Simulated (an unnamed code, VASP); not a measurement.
## Two plane-wave programs on HfZr2Te6

```xyz
9
Lattice="3.9715 0.0000 0.0000 -1.9857 3.4394 0.0000 0.0000 0.0000 21.3606" Properties=species:S:1:pos:R:3 pbc="T T T"
Zr    0.0000    0.0000   17.8275
Zr    0.0000    0.0000    3.5331
Hf    0.0000    0.0000   10.6803
Te    0.0000    2.2929   19.6288
Te    0.0000    2.2929    5.3361
Te    0.0000    2.2929   12.4556
Te    1.9857    1.1465    1.7318
Te    1.9857    1.1465    8.9050
Te    1.9857    1.1465   16.0246
```

Alike in both runs: functional PBE; k mesh 12 × 12 × 2; occupations gaussian, width 0.1 eV; no spin polarisation.

The unnamed code relaxed the structure, and its values are those at the end. VASP's run is a single point on that final structure, the one shown.

|  | VASP | unnamed code |
| --- | --- | --- |
| version | VASP 6.6.1 | unnamed code |
| potentials or method | VASP PAW PBE potentials, release 64 (Zr_sv, Hf_pv, Te), cutoff 520 eV | scalar-relativistic, plane waves, PAW |
| valence electrons in the cell | 70 | 146 |

|  | VASP | unnamed code | unnamed code less VASP |
| --- | --- | --- | --- |
| gap on the k mesh at the Fermi level (eV) | none | none | - |
| pressure (GPa) | 0.0 | 0.0 | +0.04 |
| rms of the force components (eV/Å) | 0.009 | 0.001 | -0.0084 |

A gap of «none» marks a metal or a gap that the smearing closes. With one functional, cell and mesh, what is left measures potentials, basis and numerics. VASP's potentials hold 70 valence electrons a cell and the unnamed code's 146, so a difference there can come from the potentials and not from the codes.

Spin-orbit coupling is off throughout.

How long it took:

|  | unnamed code | VASP |
| --- | --- | --- |
| wall time | 5.5 min | not given |
| run on | 1 thread | 1 core |
| processor | Intel Xeon Platinum 8259CL (Skylake/Cascade Lake) | Intel Xeon Platinum 8375C (Ice Lake) |
| launch command | `dft run input.yaml --threads 1 --pin off --max-ram 2560MiB --backend cpu --events-out ev --progress --plain --runs-dir out` | `mpirun -np 1 vasp_std > vasp.out` |

Each time is that of a single run on a shared host, so it is rough. The unnamed code's time covers its whole relaxation, of 5 steps. The unnamed code was a development build. These times show the scale of the cost.
